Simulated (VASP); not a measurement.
Here is a VASP 6.6.1 calculation.

Contents of INCAR:

```
SYSTEM = GdO
ALGO = Normal ; EDIFF = 1E-7
ENCUT = 520 ; GGA = PE
ISIF = 2 ; ISMEAR = 0
ISPIN = 2 ; LASPH = .True.
LCHARG = .False. ; LDAU = .True.
LDAUJ = 0 0 ; LDAUL = 3 -1
LDAUPRINT = 1 ; LDAUTYPE = 2
LDAUU = 6 0 ; LMAXMIX = 6
LORBIT = 11 ; LREAL = .False.
LWAVE = .False. ; MAGMOM = 7.81 -0.04
NBANDS = 23 ; NELM = 150
PREC = Accurate ; SIGMA = 0.05
```

File KPOINTS:

```
k-points
0
Gamma
  10 10 10
  0 0 0
```

POSCAR

```
GdO
1.0
    3.0230379480      0.0377340891      0.0005608837
    0.0377340891      3.0768340018      0.0179314534
    0.0005608837      0.0179314534      3.0815720619
Gd O
1 1
Direct
    0.0271856572     -0.0080043574      0.0158614431
    0.4728143428      0.5080043574      0.4841385569
```

Potentials or basis: VASP PAW PBE potentials, release 64 (Gd, O).

Launch:

```sh
$ cat potpaw_PBE.64/Gd/POTCAR potpaw_PBE.64/O/POTCAR > POTCAR
$ mpirun -np 1 vasp_std > vasp.out
```

Question: Predict the net moment.

Answer: 7.53 μB per cell.

Question: Predict the largest force.

Answer: 0.526 eV/Å.

Question: What does it give for the pressure?

Answer: -1.7 GPa.

Question: Estimate the site moments.

Answer: Gd +7.12; O -0.05 μB.

Forces in eV/Å, atoms in the order of the input:
```
Gd  -0.403  0.216 -0.261
O    0.403 -0.216  0.261
```

Caveat: the cell differs from its parent crystal (atoms moved at random and the cell strained at random); a cell with one magnetic atom can't hold antiferromagnetic order, which such compounds often take. The state reached can hang on the start; a lower one may exist.

Timing: the PBE+U single point behind this (2 atoms in its input) took 4.8 min on one MPI rank of Intel Xeon 6975P-C (Granite Rapids). The host was shared with other jobs, which can slow a run.
